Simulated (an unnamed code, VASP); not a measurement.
Si7N: VASP beside the unnamed code

INCAR

```
ALGO = Normal
EDIFF = 1E-6
EDIFFG = -0.01
ENCUT = 600
GGA = PE
IBRION = 2
ISIF = 3
ISMEAR = 0
LASPH = True
LCHARG = False
LREAL = False
LWAVE = False
NELM = 100
NSW = 100
PREC = Accurate
SIGMA = 0.1
```

Contents of KPOINTS:

```
k-points
0
Gamma
  6 6 6
```

Contents of POSCAR:

```
Si7N
1.0
    5.1938963767      0.0000000000      0.0000000000
    0.0000000000      5.1938963767      0.0000000000
    0.0000000000      0.0000000000      5.1938963767
Si N
7 1
Direct
    0.2256516373      0.2256516373      0.2256516373
    0.0000000000      0.5000000000      0.5000000000
    0.5000000000      0.5000000000      0.0000000000
    0.5000000000      0.0000000000      0.5000000000
    0.7743483627      0.2256516373      0.7743483627
    0.7743483627      0.7743483627      0.2256516373
    0.2256516373      0.7743483627      0.7743483627
    0.0000000000      0.0000000000      0.0000000000
```

Input for the unnamed code:

```yaml
crystal:
  lattice:
    - [5.1938963767, 0.0, 0.0]
    - [0.0, 5.1938963767, 0.0]
    - [0.0, 0.0, 5.1938963767]
  atoms:
    - { symbol: Si, position: [0.2256516373, 0.2256516373, 0.2256516373] }
    - { symbol: Si, position: [0.0, 0.5, 0.5] }
    - { symbol: Si, position: [0.5, 0.5, 0.0] }
    - { symbol: Si, position: [0.5, 0.0, 0.5] }
    - { symbol: Si, position: [0.7743483627, 0.2256516373, 0.7743483627] }
    - { symbol: Si, position: [0.7743483627, 0.7743483627, 0.2256516373] }
    - { symbol: Si, position: [0.2256516373, 0.7743483627, 0.7743483627] }
    - { symbol: "N", position: [0.0, 0.0, 0.0] }
basis:
  ecutwfc: 420
kpoints:
  mp_grid: { grid: [6, 6, 6] }
hamiltonian:
  xc: pbe
scf:
  occupations: { method: gaussian, width: 0.1 }
output:
  forces: true
  stress: true
  eigenvalues: true
  write_density: true
  write_potential: true
  elf: true
  volumetric_format: npy
relax:
  adjacent_minimum: "off"
  f_tol: 0.01
  max_steps: 80
  cell: { stress_tol: 0.05 }
```

Change from the starting cell: species swapped into the Si7Ge type (P-43m, No. 215).

Alike in both runs: task relaxation of cell and atoms; functional PBE; k mesh 6 × 6 × 6; occupations gaussian, width 0.1 eV; no spin polarisation.

|  | VASP | unnamed code |
| --- | --- | --- |
| version | VASP 6.6.1 | unnamed code |
| potentials or method | VASP PAW PBE potentials, release 64 (Si, N) | scalar-relativistic, plane waves, PAW |
| plane-wave cutoff (eV) | 600 | 420 |
| valence electrons in the cell | 33 | 33 |

|  | VASP | unnamed code | unnamed code less VASP |
| --- | --- | --- | --- |
| gap on the k mesh at the Fermi level, each at its own relaxed structure (eV) | none | none | - |
| relaxed volume (Å³/atom) | 17.46 | 17.47 | +0.009 |
| relaxed length of the cell vector where the two differ most in proportion (Å) | 5.189 | 5.190 | +0.0009 |

A gap of «none» marks a metal or a gap that the smearing closes.

How long it took:

|  | VASP | unnamed code |
| --- | --- | --- |
| wall time | not given | 7.8 s |
| run on | 1 core | 1 thread |
| processor | AMD EPYC 9R45 (Zen 5) | AMD EPYC 9R45 (Zen 5) |
| launch command | `mpirun -np 1 vasp_std > vasp.out` | `dft run input.yaml --threads 1 --pin off --max-ram 2560MiB --backend cpu --events-out ev --progress --plain --runs-dir out` |

Each time is that of a single run on a host shared with other jobs, which can slow it. The unnamed code's time covers its whole relaxation, of 4 steps. The unnamed code was a development build. These times show the scale of the cost.
